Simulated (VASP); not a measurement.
Write the native input for VASP 6.6.1 that does the following.

- Task: relaxation of cell and atoms
- Functional: PBE
- Potentials or basis: VASP PAW PBE potentials, release 64 (Ti_sv, Os)
- Cutoff: 600 eV
- k mesh: 7 × 7 × 7
- Occupations: methfessel-paxton, width 0.1 eV
- Spin: no spin polarisation
- Dipole correction: no
- Further INCAR settings: ALGO = Normal; EDIFF = 1e-07; IBRION = 2; EDIFFG = -0.01; NSW = 80; ISIF = 3

The structure of TiOs3 lies in POSCAR:

```
TiOs3
1.0
    3.8877340000      0.0000000000      0.0000000000
    0.0000000000      3.8877340000      0.0000000000
    0.0000000000      0.0000000000      3.8877340000
Ti Os
1 3
Direct
    0.0000000000      0.0000000000      0.0000000000
    0.5000000000      0.5000000000      0.0000000000
    0.5000000000      0.0000000000      0.5000000000
    0.0000000000      0.5000000000      0.5000000000
```

One way to write it, as run:

INCAR

```
SYSTEM = TiOs3
  PREC = Accurate
  ENCUT = 600
  EDIFF = 1E-7
  ISMEAR = 1
  SIGMA = 0.1
  LREAL = .False.
  LASPH = .True.
  NELM = 120
  ALGO = Normal
  ISIF = 3
  LWAVE = .False.
  LCHARG = .False.
  GGA = PE
  IBRION = 2
  NSW = 80
  EDIFFG = -0.01
  GGA_COMPAT = .False.
  NELMIN = 4
```

KPOINTS

```
regular mesh
0
Gamma
  7 7 7
  0 0 0
```

Potentials or basis: VASP PAW PBE potentials, release 64 (Ti_sv, Os).

Launch:

```console
$ cat potpaw_PBE.64/Ti_sv/POTCAR potpaw_PBE.64/Os/POTCAR > POTCAR
$ mpirun -np 1 vasp_std > vasp.out
```

It gave:

```yaml
Relaxed_volume: 14.62 Å³/atom
Relaxed_cell: a = 3.882 Å, b = 3.882 Å, c = 3.882 Å, α = 90.00°, β = 90.00°, γ = 90.00°
Space_group_after_relaxing_to_0.1_Å: Pm-3m (No. 221)
Energy_gained_by_relaxing: 0.3 meV/atom
Ionic_steps: 3
Pressure_after_relaxing: 0.0 GPa
Band_gap_on_the_k_mesh: zero (bands 18 and 19 overlap by 3.51 eV)
```

Caveat: spin-orbit coupling is left out, which moves the levels of the heavy elements.

Run time: 73 s on 1 thread of Intel Xeon 8481C, on a shared host, peak memory 0.2 GiB.
